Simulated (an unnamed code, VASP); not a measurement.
**One calculation of CaF2, two programs**

File INCAR:

```
SYSTEM = CaF2
ALGO = Normal ; EDIFF = 1E-6
ENCUT = 520 ; GGA = PE
ISIF = 2 ; ISMEAR = 0
LASPH = .TRUE. ; LCHARG = .FALSE.
LREAL = .FALSE. ; LWAVE = .FALSE.
NBANDS = 19 ; NELM = 60
PREC = Accurate ; SIGMA = 0.05
```

Contents of KPOINTS:

```
k-points
0
G
  8 8 8
  0 0 0
```

File POSCAR:

```
CaF2
1.0
    0.0000000000      2.7312500000      2.5127500000
    2.7312500000      0.0000000000      2.5127500000
    2.7312500000      2.7312500000      0.0000000000
Ca F
1 2
Direct
    0.0000000000      0.0000000000      0.0000000000
    0.2500000000      0.2500000000      0.2500000000
    0.7500000000      0.7500000000      0.7500000000
```

Input for the unnamed code:

```yaml
crystal:
  lattice:
    - [0.0, 2.73125, 2.51275]
    - [2.73125, 0.0, 2.51275]
    - [2.73125, 2.73125, 0.0]
  atoms:
    - { symbol: Ca, position: [0.0, 0.0, 0.0] }
    - { symbol: F, position: [0.25, 0.25, 0.25] }
    - { symbol: F, position: [0.75, 0.75, 0.75] }
basis:
  ecutwfc: 420
kpoints:
  mp_grid: { grid: [8, 8, 8] }
hamiltonian:
  xc: pbe
scf:
  occupations: { method: gaussian, width: 0.05 }
output:
  forces: true
  stress: true
  eigenvalues: true
  write_density: true
  write_potential: true
  elf: true
  volumetric_format: npy
```

Change from the starting cell: strain +0.000 along x and y, -0.080 along z, atoms carried along.

Alike in both runs: task single point; functional PBE; k mesh 8 × 8 × 8; occupations gaussian, width 0.05 eV; no spin polarisation.

|  | VASP | unnamed code |
| --- | --- | --- |
| version | VASP 6.6.1 | unnamed code |
| potentials or method | VASP PAW PBE potentials, release 64 (Ca_sv, F), cutoff 520 eV | scalar-relativistic, plane waves, PAW |
| valence electrons in the cell | 24 | 24 |

|  | VASP | unnamed code | unnamed code less VASP |
| --- | --- | --- | --- |
| gap on the k mesh at the Fermi level (eV) | 7.24 | 7.27 | +0.026 |
| least direct gap on the mesh (eV) | 7.45 | 7.47 | +0.025 |
| pressure (GPa) | 11.5 | 10.9 | -0.56 |
| traceless stress, the component that is largest in VASP (GPa) | 7.23 | 7.30 | +0.068 |

With one functional, cell and mesh, what is left measures potentials, basis and numerics.

How long it took:

- unnamed code: 3 s of wall time on 1 thread of an Arm Neoverse V1, started by `dft run input.yaml --threads 1 --pin off --max-ram 2560MiB --backend cpu --events-out ev --progress --plain --runs-dir out`.

Each run was timed once on a shared host, so it is rough. A time includes anything else that the run computed. The unnamed code was a development build.
